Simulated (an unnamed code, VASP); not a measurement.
One calculation of Tl, two programs

INCAR

```
ALGO = Normal
EDIFF = 1E-6
EDIFFG = -0.01
ENCUT = 600
GGA = RP
IBRION = 2
ISIF = 3
ISMEAR = -1
LASPH = True
LCHARG = False
LREAL = False
LWAVE = False
NELM = 60
NSW = 80
PREC = Accurate
SIGMA = 0.1
```

Contents of KPOINTS:

```
k-points
0
Gamma
  11 11 11
```

POSCAR

```
Tl
1.0
    0.0000000000      2.4112096569      2.4112096569
    2.4112096569      0.0000000000      2.4112096569
    2.4112096569      2.4112096569      0.0000000000
Tl
1
Direct
    0.0000000000      0.0000000000      0.0000000000
```

Input for the unnamed code:

```yaml
crystal:
  lattice:
    - [0.0, 2.4112096569, 2.4112096569]
    - [2.4112096569, 0.0, 2.4112096569]
    - [2.4112096569, 2.4112096569, 0.0]
  atoms:
    - { symbol: Tl, position: [0.0, 0.0, 0.0] }
hamiltonian:
  xc: rpbe
  pseudopotentials:
    kind: paw
    paw:
      Tl: "pseudopotentials/Tl.paw"
basis:
  ecutwfc: 420
  fft_grid_basis: typed
kpoints:
  mp_grid: { grid: [11, 11, 11], shift: [0, 0, 0] }
magnetization:
  spin_polarized: false
scf:
  occupations: { method: fermi_dirac, width: 0.1 }
relax:
  max_steps: 60
  f_tol: 0.01
  cell: {}
output:
  write_density: true
  write_potential: true
  elf: true
  volumetric_format: npy
```

Alike in both runs: task relaxation of cell and atoms; functional RPBE; k mesh 11 × 11 × 11; occupations fermi-dirac, width 0.1 eV; no spin polarisation.

|  | VASP | unnamed code |
| --- | --- | --- |
| version | VASP 6.6.1 | unnamed code |
| potentials or method | VASP PAW PBE potentials, release 64 (Tl_d), cutoff 600 eV | plane waves (420 eV) with PAW, scalar-relativistic |
| valence electrons in the cell | 13 | 13 |

The unnamed code gave:

```
relaxed volume (Å³/atom)                                        : 33.51
relaxed length of the cell vector where the two differ most in proportion (Å) : 3.619
```

Estimate VASP's values.

relaxed volume (Å³/atom): 33.45; relaxed length of the cell vector where the two differ most in proportion (Å): 3.617.

VASP's potentials were made for PBE, not for RPBE.

Spin-orbit coupling is off throughout. Noted on VASP's run: the volume moved by over 15 %.
